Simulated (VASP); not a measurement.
Ti9O, 10 atoms in the cell. The cell holds a slab with vacuum, 10 atoms: a = 4.579 Å, b = 5.384 Å, c = 20.801 Å, α = 90.00°, β = 90.00°, γ = 115.17°. 

```yaml
Program: VASP 6.6.1
Task: single point
Functional: PBE
Potentials_or_basis: VASP PAW PBE potentials, release 64 (Ti_sv, O)
Cutoff: 520 eV
k_mesh: 7 × 6 × 1
Occupations: gaussian, width 0.1 eV
Spin: no spin polarisation
Dipole_correction: yes
Further_INCAR_settings: ALGO = Normal; EDIFF = 1e-07; NBANDS = 68
```

Potentials or basis: VASP PAW PBE potentials, release 64 (Ti_sv, O).

Command:

```sh
$ cat potpaw_PBE.64/Ti_sv/POTCAR potpaw_PBE.64/O/POTCAR > POTCAR
$ mpirun -np 1 vasp_std > vasp.out
```

Hardware: 1 thread of Intel(R) Xeon(R) 6975P-C (Granite Rapids) (shared host).

Estimate the wall time of this run.

Run time: 28 min on 1 thread of Intel(R) Xeon(R) 6975P-C (Granite Rapids), with other jobs on the host, peak memory 0.78 GiB. Counts: scf iterations 37, k points 22.
